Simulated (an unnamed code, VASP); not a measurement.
One calculation of Sn, two programs

```
Sn
1.0
    -1.92061    1.92061    1.84378
     1.92061   -1.92061    1.84378
     1.92061    1.92061   -1.84378
Sn
1
Direct
  0.00000 0.00000 0.00000
```

Alike in both runs: task single point; functional PBEsol; dispersion D3(BJ); k mesh 20 × 20 × 20; occupations gaussian, width 0.15 eV; no spin polarisation.

```csv
,VASP,unnamed code
version,VASP 6.6.1,unnamed code
potentials or method,"VASP PAW PBE potentials, release 64 (Sn_d)","scalar-relativistic, plane waves, PAW"
plane-wave cutoff (eV),520,420
valence electrons in the cell,14,14
```

|  | VASP | unnamed code | unnamed code less VASP |
| --- | --- | --- | --- |
| gap on the k mesh at the Fermi level (eV) | none | none | - |
| pressure (GPa) | -4.5 | -4.5 | -0.01 |
| traceless stress, the component that is largest in VASP (GPa) | -0.69 | -0.69 | -0.003 |

VASP's potentials were made for PBE, not for PBEsol. A gap of «none» marks a metal or a gap that the smearing closes.

How long it took:

- unnamed code: 21 s of wall time on 1 thread of an Intel Xeon at 2.5 GHz (Skylake/Cascade Lake), started by `dft run input.yaml --threads 1 --pin off --max-ram 2560MiB --backend cpu --events-out ev --progress --plain --runs-dir out`.

Each time is that of a single run on a shared host, so it is rough. A time includes anything else that the run computed. The unnamed code was a development build.
